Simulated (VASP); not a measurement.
Set up this calculation in VASP 6.6.1, as the native input.

* Task: single point
* Functional: LDA
* Potentials or basis: VASP PAW LDA potentials, release 64 (C)
* Cutoff: 600 eV
* k mesh: 9 × 9 × 9
* Occupations: gaussian, width 0.02 eV
* Spin: no spin polarisation
* Dipole correction: no
* Further INCAR settings: ALGO = Normal; EDIFF = 1e-06; NBANDS = 11

The structure of C lies in POSCAR:

```
C
1.0
    0.0248083499      1.7886582182      1.7886582182
    1.7886582182      0.0248083499      1.7886582182
    1.7886582182      1.7886582182      0.0248083499
C
2
Direct
    0.0001080990      0.0001080990      0.0001080990
    0.2498919010      0.2498919010      0.2498919010
```

This cell differs from its parent crystal: strained cell.

These files were run (other wordings do the same):

INCAR

```
SYSTEM = C
PREC     = Accurate       ! precision mode
ENCUT    = 600            ! plane-wave cutoff, eV
EDIFF    = 1E-6           ! SCF threshold, eV
ISMEAR   = 0              ! smearing method
SIGMA    = 0.02           ! smearing width, eV
LREAL    = .FALSE.        ! projectors in reciprocal space
LASPH    = .TRUE.         ! aspherical terms in the spheres
NELM     = 120            ! most SCF steps
ALGO     = Normal         ! electronic algorithm
ISIF     = 2              ! what is computed and relaxed
LWAVE    = .FALSE.        ! write WAVECAR
LCHARG   = .FALSE.        ! write CHGCAR
GGA      = CA             ! functional
NBANDS   = 11             ! bands
GGA_COMPAT= .FALSE.
```

KPOINTS

```
regular mesh
0
G
  9 9 9
  0 0 0
```

Potentials or basis: VASP PAW LDA potentials, release 64 (C).

Launch:

```bash
$ cat potpaw_LDA.64/C/POTCAR > POTCAR
$ mpirun -np 1 vasp_std > vasp.out
```

It gave:

The pressure is -6.9 GPa, the largest force is 0.010 eV/Å and the band gap on the k mesh is 4.12 eV (least direct gap 5.13 eV).

Caveat: the cell differs from its parent crystal (strained cell); the cell stands under tension.

Wall time 8 s on 1 thread of Intel Xeon 8481C (shared host), peak memory 0.12 GiB.
